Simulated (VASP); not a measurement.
Here is a VASP 6.6.1 calculation.

INCAR

```
SYSTEM = NaCd4P3
PREC = Accurate
ENCUT = 520
EDIFF = 1E-7
ISMEAR = -1
SIGMA = 0.1
LREAL = .FALSE.
LASPH = .TRUE.
NELM = 80
ALGO = Normal
ISIF = 2
LWAVE = .FALSE.
LCHARG = .FALSE.
GGA = PE
IVDW = 13
NBANDS = 45
```

File KPOINTS:

```
regular mesh
0
G
  5 5 5
  0 0 0
```

POSCAR

```
NaCd4P3
1.0
    2.1516030000      3.7266790000      0.0000000000
   -2.1516030000      3.7266790000      0.0000000000
    0.0000000000     -2.4844530000     10.8454400000
Na Cd P
1 4 3
Direct
    0.5000000000      0.5000000000      0.5000000000
    0.0956800000      0.0956800000      0.2870400000
    0.9043200000      0.9043200000      0.7129600000
    0.2990800000      0.2990800000      0.8972400000
    0.7009200000      0.7009200000      0.1027600000
    0.2205300000      0.2205300000      0.6615900000
    0.7794700000      0.7794700000      0.3384100000
    0.0000000000      0.0000000000      0.0000000000
```

Potentials or basis: VASP PAW PBE potentials, release 64 (Na_pv, Cd, P).

Run with:

```console
$ cat potpaw_PBE.64/Na_pv/POTCAR potpaw_PBE.64/Cd/POTCAR potpaw_PBE.64/P/POTCAR > POTCAR
$ mpirun -np 1 vasp_std > vasp.out
```

**Question.** Predict the largest force.

**Answer.** 0.233 eV/Å.

**Question.** Estimate the dispersion energy per atom.

**Answer.** -0.313 eV.

Forces on the atoms (eV/Å):
```
Na   0.000  0.000  0.000
Cd   0.000  0.000  0.072
Cd   0.000  0.000 -0.072
Cd   0.000  0.000  0.173
Cd   0.000  0.000 -0.173
P    0.000  0.000 -0.233
P    0.000  0.000  0.233
P    0.000  0.000  0.000
```

Run time: the PBE+D4 single point behind this (8 atoms in its input) needed 2.6 min on one MPI rank of Intel Xeon Platinum 8559C (Emerald Rapids). The host was shared, so the time is rough.
